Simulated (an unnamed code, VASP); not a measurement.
## Two plane-wave programs on Si

```xyz
4
Lattice="0.0000 -2.7575 -2.7575 0.0000 2.7575 -2.7575 5.5149 0.0000 0.0000" Properties=species:S:1:pos:R:3 pbc="T T T"
Si    0.0000    0.0586   -2.8598
Si    2.7575   -0.0586    0.1024
Si    1.3787   -1.4811   -4.0775
Si    4.1362   -1.2764   -1.4374
```

Change from the starting cell: mode 4 frozen in at -0.117 Å, equal normal strain along x, y and z +0.0083.

Alike in both runs: task single point; functional PBE; k mesh 8 × 8 × 6; occupations gaussian, width 0.05 eV; no spin polarisation.

|  | VASP | unnamed code |
| --- | --- | --- |
| version | VASP 6.6.1 | unnamed code |
| potentials or method | VASP PAW PBE potentials, release 64 (Si) | scalar-relativistic, plane waves, PAW |
| plane-wave cutoff (eV) | 520 | 420 |
| valence electrons in the cell | 16 | 16 |

|  | VASP | unnamed code | unnamed code less VASP |
| --- | --- | --- | --- |
| gap on the k mesh at the Fermi level (eV) | 0.60 | 0.60 | -0.001 |
| least direct gap on the mesh (eV) | 0.75 | 0.75 | 0.000 |
| pressure (GPa) | -2.6 | -2.5 | +0.05 |
| traceless stress, the component that is largest in VASP (GPa) | -0.13 | -0.13 | -0.003 |
| rms of the force components (eV/Å) | 0.180 | 0.179 | -0.0008 |

Atom by atom the forces differ by 0.001 eV/Å (rms over components). With one functional, cell and mesh, what is left measures potentials, basis and numerics.

Cost of the runs:

- unnamed code: 20 s of wall time on 1 thread of an Arm Neoverse N1, started by `dft run input.yaml --threads 1 --pin off --max-ram 2048MiB --backend cpu --events-out ev --progress --plain --runs-dir out`.

Each time is that of a single run on a shared host, so it is rough. A run may also have computed things that aren't shown. The unnamed code was a development build. These times show the scale of the cost.
